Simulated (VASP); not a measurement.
Here is a VASP 6.6.1 calculation.

INCAR

```
SYSTEM = MgO
  ALGO = Normal
  EDIFF = 1E-8
  ENCUT = 600
  GGA = PE
  IBRION = 6
  ISIF = 3
  ISMEAR = 0
  LASPH = .True.
  LCHARG = .False.
  LREAL = .False.
  LWAVE = .False.
  NELM = 80
  NFREE = 2
  NSW = 1
  POTIM = 0.015
  PREC = Accurate
  SIGMA = 0.01
```

KPOINTS

```
k-points
0
Gamma
  14 14 14
  0 0 0
```

The input POSCAR:

```
MgO
1.0
    0.0000000000      2.1268434960      2.1268434960
    2.1268434960      0.0000000000      2.1268434960
    2.1268434960      2.1268434960      0.0000000000
Mg O
1 1
Direct
    0.0000000000      0.0000000000      0.0000000000
    0.5000000000      0.5000000000      0.5000000000
```

Potentials or basis: VASP PAW PBE potentials, release 64 (Mg, O).

Run with:

```sh
$ cat potpaw_PBE.64/Mg/POTCAR potpaw_PBE.64/O/POTCAR > POTCAR
$ mpirun -np 1 vasp_std > vasp.out
```

Q: What does it give for the elastic constants C11, C12, C44?

A: 267, 89, 142 GPa.

Q: What does it give for the Voigt bulk modulus?

A: 148 GPa.

Pressure term: the cell is under a tension of 0.96 GPa (a pressure of −0.96 GPa), the mean of the first three numbers on OUTCAR's first "in kB" line. By the convention of its IBRION = 6 tables, VASP leaves the pressure out of the nine constants of the upper-left block (C11, C12, …, C33). The slopes of stress against strain, which give the moduli and decide stability, include it. So 0.96 GPa was taken from those nine, and the others, such as C44, are unchanged. That makes C11 267 GPa in place of 268, and the Voigt bulk modulus 148 GPa in place of 149.

Q: Predict the highest phonon frequency at Γ, LO-TO splitting left out.

A: 368 cm⁻¹.

Phonon frequencies in cm⁻¹ (negative: imaginary):
```csv
q point,frequencies
"(0.000, 0.000, 0.000)",0 0 0 368 368 368
```

The PBE elastic-constant run behind this (2 atoms in its input) took 8.3 min of wall time on one MPI rank of Intel Xeon 6975P-C. The host was shared with other jobs, which can slow a run.
